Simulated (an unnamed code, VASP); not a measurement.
**One calculation of TaAs, two programs**

```
CELL_PARAMETERS angstrom
4.41398 0.00000 0.00000
0.00000 4.41398 0.00000
0.00000 0.00000 6.24231
ATOMIC_POSITIONS crystal
Ta 0.00000 0.00000 0.00000
Ta 0.50000 0.50000 0.00000
As 0.50000 0.00000 0.75000
As 0.00000 0.50000 0.25000
```

Change from the starting cell: ordered vacancies on the cation sites of antifluorite (P4/nmm, No. 129).

Alike in both runs: task relaxation of cell and atoms; functional PBE; k mesh 4 × 4 × 4; occupations gaussian, width 0.1 eV; no spin polarisation.

```csv
,VASP,unnamed code
version,VASP 6.6.1,unnamed code
potentials or method,"VASP PAW PBE potentials, release 64 (Ta_pv, As)","scalar-relativistic, plane waves, PAW"
plane-wave cutoff (eV),600,420
valence electrons in the cell,32,56
```

VASP gave:

```
gap on the k mesh at the Fermi level, each at its own relaxed structure (eV)  : none
relaxed volume (Å³/atom)                                                      : 26.83
relaxed length of the cell vector where the two differ most in proportion (Å) : 6.258
```

Q: What did the unnamed code give for the same quantities?

A: gap on the k mesh at the Fermi level, each at its own relaxed structure (eV): none; relaxed volume (Å³/atom): 25.99; relaxed length of the cell vector where the two differ most in proportion (Å): 6.056.

A gap of «none» marks a metal or a gap that the smearing closes. VASP's potentials hold 32 valence electrons a cell and the unnamed code's 56, so a difference there can come from the potentials and not from the codes.

Spin-orbit coupling is off throughout.

Cost of the runs:

|  | VASP | unnamed code |
| --- | --- | --- |
| wall time | not given | 29 s |
| run on | 1 core | 1 thread |
| processor | AMD EPYC 7R13 (Zen 3) | Arm Neoverse V1 |
| launch command | `mpirun -np 1 vasp_std > vasp.out` | `dft run input.yaml --threads 1 --pin off --max-ram 2048MiB --backend cpu --events-out ev --progress --plain --runs-dir out` |

Each run was timed once on a shared host, so it is rough. The unnamed code's time covers its whole relaxation, of 5 steps. The unnamed code was a development build.
